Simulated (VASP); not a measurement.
# BaZrO3 (Pm-3m) in VASP: single point with LDA

Aim: the single point of BaZrO3 with LDA.

All numbers are computed with VASP 6.6.1; they aren't measurements. Logs are shortened: lines on timing, memory, paths and dates and some standing lists are left out, and cuts for length are marked.

## Step 1: The cell of the first run

Symmetry: Pm-3m, No. 221, cubic system. Conventional cell: a = 4.200 Å, b = 4.200 Å, c = 4.200 Å, α = 90.00°, β = 90.00°, γ = 90.00°. Ba (site symmetry m-3m) has 12 O at 2.97 Å and 8 Zr at 3.64 Å within 3.9 Å. Zr (site symmetry m-3m) has 6 O at 2.10 Å within 2.8 Å. Within 2.8 Å of O (site symmetry 4/mmm) lie 2 Zr at 2.10 Å.

## Step 2: Single point, LDA

File INCAR:

```
SYSTEM = BaZrO3
PREC = Accurate
ENCUT = 600
EDIFF = 1E-6
ISMEAR = 0
SIGMA = 0.1
LREAL = .FALSE.
LASPH = .TRUE.
NELM = 120
ALGO = Normal
ISIF = 2
LWAVE = .FALSE.
LCHARG = .TRUE.
GGA = CA
LELF = .TRUE.
LVHAR = .TRUE.
NBANDS = 28
GGA_COMPAT = .FALSE.
```

File KPOINTS:

```
Automatic mesh
0
G
  4 4 4
  0 0 0
```

File POSCAR:

```
BaZrO3
1.0
    4.2000000000      0.0000000000      0.0000000000
    0.0000000000      4.2000000000      0.0000000000
    0.0000000000      0.0000000000      4.2000000000
Ba Zr O
1 1 3
Direct
    0.0000000000      0.0000000000      0.0000000000
    0.5000000000      0.5000000000      0.5000000000
    0.5000000000      0.5000000000      0.0000000000
    0.0000000000      0.5000000000      0.5000000000
    0.5000000000      0.0000000000      0.5000000000
```

Potentials or basis: VASP PAW LDA potentials, release 64 (Ba_sv, Zr_sv, O).

Command:

```
> cat potpaw_LDA.64/Ba_sv/POTCAR potpaw_LDA.64/Zr_sv/POTCAR potpaw_LDA.64/O/POTCAR > POTCAR
> mpirun -np 1 vasp_std > vasp.out
```

OUTCAR:

```text
SYSTEM = BaZrO3
   PREC = Accurate
   ENCUT = 600
   EDIFF = 1E-6
   ISMEAR = 0
   LREAL = .FALSE.
   LASPH = .TRUE.
   NELM = 120
   ISIF = 2
   GGA = CA

 ion  position               nearest neighbor table
   1  0.000  0.000  0.000-   3 2.97   4 2.97   5 2.97   4 2.97   5 2.97   3 2.97   4 2.97   4 2.97
                             3 2.97   5 2.97   5 2.97   3 2.97   2 3.64   2 3.64   2 3.64   2 3.64
   2  0.500  0.500  0.500-   3 2.10   4 2.10   5 2.10   3 2.10   5 2.10   4 2.10   1 3.64   1 3.64
                             1 3.64   1 3.64   1 3.64   1 3.64   1 3.64   1 3.64
   3  0.500  0.500  0.000-   2 2.10   2 2.10   1 2.97   1 2.97   1 2.97   1 2.97
   4  0.000  0.500  0.500-   2 2.10   2 2.10   1 2.97   1 2.97   1 2.97   1 2.97
   5  0.500  0.000  0.500-   2 2.10   2 2.10   1 2.97   1 2.97   1 2.97   1 2.97

  LATTYP: Found a simple cubic cell.
 ALAT       =     4.2000000000

  Lattice vectors:

 A1 = (   4.2000000000,   0.0000000000,   0.0000000000)
 A2 = (   0.0000000000,   4.2000000000,   0.0000000000)
 A3 = (   0.0000000000,   0.0000000000,   4.2000000000)

Analysis of symmetry for initial positions (statically):
=====================================================================
 Subroutine PRICEL returns:
 Original cell was already a primitive cell.

 Routine SETGRP: Setting up the symmetry group for a
 simple cubic supercell.

 Subroutine GETGRP returns: Found 48 space group operations
 (whereof 48 operations were pure point group operations)
 out of a pool of 48 trial point group operations.

The static configuration has the point symmetry O_h .

Analysis of symmetry for dynamics (positions and initial velocities):
=====================================================================
 Subroutine PRICEL returns:
 Original cell was already a primitive cell.

 Routine SETGRP: Setting up the symmetry group for a
 simple cubic supercell.

 Subroutine GETGRP returns: Found 48 space group operations
 (whereof 48 operations were pure point group operations)
 out of a pool of 48 trial point group operations.

The dynamic configuration has the point symmetry O_h .

 Subroutine INISYM returns: Found 48 space group operations
 (whereof 48 operations are pure point group operations),
 and found     1 'primitive' translations

----------------------------------------------------------------------------------------

                                     Primitive cell

  volume of cell :      74.0880
[... 81 lines left out ...]
   LREAL  =      F    real-space projection
   EDIFFG = 0.1E-04   stopping-criterion for IOM
   NSW    =      0    number of steps for IOM
   IBRION =     -1    ionic relax: 0-MD 1-quasi-New 2-CG
   NFREE  =      0    steps in history (QN), initial steepest desc. (CG)
   ISIF   =      2    stress and relaxation
   ISYM   =      2    0-nonsym 1-usesym 2-fastsym
   POTIM  = 0.5000    time-step for ionic-motion
   TEBEG  =    0.0;   TEEND  =   0.0 temperature during run
   PSTRESS=    0.0 pullay stress
   NELECT =      40.0000    total number of electrons
   NUPDOWN=      -1.0000    fix difference up-down
   EMIN   =  10.00;   EMAX   =-10.00  energy-range for DOS
   EFERMI =   0.00;   METHOD = LEGACY
   ISMEAR =     0;   SIGMA  =   0.10  broadening in eV -4-tet -1-fermi 0-gaus
   EFERMI_NEDOS =   21; number of points for ismear=-14 and -15
   IALGO  =     38    algorithm
   IMIX   =      4    mixing-type and parameters
     AMIX     =   0.40;   BMIX     =  1.00
     AMIX_MAG =   1.60;   BMIX_MAG =  1.00
  volume/ion in A,a.u.               =      14.82        99.99
  Fermi-wavevector in a.u.,A,eV,Ry     =   1.333047  2.519094 24.177756  1.777015
  Thomas-Fermi vector in A             =   2.461935
   LORBIT       =      0    0 simple, 1 ext, 2 COOP (PROOUT), +10 PAW based schemes
   GGA     = CA    functional components
   LHFCALC =     F    Hartree Fock is set to
   AEXX    =    0.0000 exact exchange contribution
   IVDW    =     0    specifies the selected vdW correction
   LEPSILON=     F    determine dielectric tensor
   LRPA    =     F    only Hartree local field effects (RPA)
 non-spin polarized calculation
 Gauss-broadening in eV      SIGMA  =   0.10
  energy-cutoff  :      600.00
  volume of cell :       74.09
 maximum number of plane-waves:      2517
 NGX is ok and might be reduce to    36
   NGX = 17   NGY = 17   NGZ = 17

 number of electron      40.0000014 magnetization

 Free energy of the ion-electron system (eV)
  ---------------------------------------------------
  ext. energy  EPLUGINS =         0.00000000
  ---------------------------------------------------
  free energy    TOTEN  =       -45.70757992 eV

  energy without entropy =      -45.70757992  energy(sigma->0) =      -45.70757992

 E-fermi :   3.9174     XC(G=0): -11.2075

 val. band max:        3.4260824347   @ k =   0.5000   0.5000   0.5000
 cond. band min:       6.4776593823   @ k =   0.0000   0.0000   0.0000
 fundamental gap:      3.0515769477
 Fermi energy:         3.9174311409

 k-point     1 :       0.0000    0.0000    0.0000
  band No.  band energies     occupation
      1     -43.2820      2.00000
      2     -21.7261      2.00000
      3     -21.6109      2.00000
      4     -21.6109      2.00000
      5     -21.6109      2.00000
      6     -12.6206      2.00000
[... 299 lines left out ...]
     27      12.5586      0.00000
     28      12.5586      0.00000

------------------------ aborting loop because EDIFF is reached ----------------------------------------

  FORCE on cell =-STRESS in cart. coord.  units (eV):
  Direction    XX          YY          ZZ          XY          YZ          ZX
  --------------------------------------------------------------------------------------
  -------------------------------------------------------------------------------------
  Total       -2.2795639     -2.2795639     -2.2795639      0.0000000      0.0000000     -0.0000000
  in kB      -49.2963182    -49.2963182    -49.2963182      0.0000000      0.0000000     -0.0000000
  external PRESSURE =     -49.2963182 kB  Pullay stress =       0.0000000 kB

 VOLUME and BASIS-vectors are now :
 -----------------------------------------------------------------------------
  energy-cutoff  :      600.00
  volume of cell :       74.09
      direct lattice vectors                 reciprocal lattice vectors
     4.200000000  0.000000000  0.000000000     0.238095238  0.000000000  0.000000000
     0.000000000  4.200000000  0.000000000     0.000000000  0.238095238  0.000000000
     0.000000000  0.000000000  4.200000000     0.000000000  0.000000000  0.238095238

 POSITION                                       TOTAL-FORCE (eV/Angst)
 -----------------------------------------------------------------------------------
      0.00000      0.00000      0.00000         0.000000      0.000000      0.000000
      2.10000      2.10000      2.10000         0.000000      0.000000      0.000000
      2.10000      2.10000      0.00000         0.000000      0.000000      0.000000
      0.00000      2.10000      2.10000         0.000000      0.000000      0.000000
      2.10000      0.00000      2.10000         0.000000      0.000000      0.000000
 -----------------------------------------------------------------------------------
    total drift:                                0.000000      0.000000      0.000000

  FREE ENERGIE OF THE ION-ELECTRON SYSTEM (eV)
  ---------------------------------------------------
  free  energy   TOTEN  =       -45.7075799211 eV

  energy  without entropy=      -45.7075799211  energy(sigma->0) =      -45.70757992
```

Run time: 23 s. Hardware: 1 thread of Intel Xeon 8481C, shared host; peak memory 0.19 GiB.

What came out:

* Free energy: -45.7076 eV
* Pressure: -4.9 GPa
* Band gap on the k mesh: 3.05 eV (least direct gap 3.28 eV)

Levels at points of the mesh, in eV from the valence-band top:
```csv
k point,band 17,band 18,band 19,band 20,band 21,band 22,band 23,band 24
"(0.00, 0.00, 0.00)",-1.00,-0.23,-0.23,-0.23,3.05,3.05,3.05,4.51
"(0.50, 0.00, 0.00)",-1.76,-1.72,-0.46,-0.46,3.50,5.61,5.61,6.31
"(0.50, 0.50, 0.00)",-0.94,-0.94,-0.80,-0.08,5.58,5.58,6.35,6.43
"(0.50, 0.50, 0.50)",-2.56,0.00,0.00,0.00,5.88,5.88,5.88,6.91
```

Caveat: the cell stands under tension; spin-orbit coupling is left out, which moves the levels of the heavy elements.
